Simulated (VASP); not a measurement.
PbO, 4 atoms in the cell. The structure is tetragonal, space group P4/nmm (No. 129). The conventional cell has a = 3.937 Å, b = 3.937 Å, c = 4.944 Å, α = 90.00°, β = 90.00°, γ = 90.00°. Pb (site symmetry 4mm) has 4 O at 2.30 Å within 3.0 Å. O (site symmetry -4m2) has 4 Pb at 2.30 Å and 4 O at 2.78 Å within 3.0 Å. 

- Program: VASP 6.6.1
- Task: single point
- Functional: LDA
- Potentials or basis: VASP PAW LDA potentials, release 64 (Pb_d, O_h)
- Cutoff: 1340 eV
- k mesh: 5 × 5 × 4
- Occupations: gaussian, width 0.01 eV
- Spin: no spin polarisation
- Dipole correction: no
- Further INCAR settings: ALGO = Normal; EDIFF = 1e-06; NBANDS = 28

Potentials or basis: VASP PAW LDA potentials, release 64 (Pb_d, O_h).

Launch:

```sh
$ cat potpaw_LDA.64/Pb_d/POTCAR potpaw_LDA.64/O_h/POTCAR > POTCAR
$ mpirun -np 1 vasp_std > vasp.out
```

Hardware: 1 thread of Intel(R) Xeon(R) 6975P-C (Granite Rapids), with other jobs on the host.

Task: How long does it take, and how much memory?

Result: It took 61 s on 1 thread of Intel(R) Xeon(R) 6975P-C (Granite Rapids), with other jobs on the host, peak memory 0.35 GiB. Counts: scf iterations 14, k points 18.
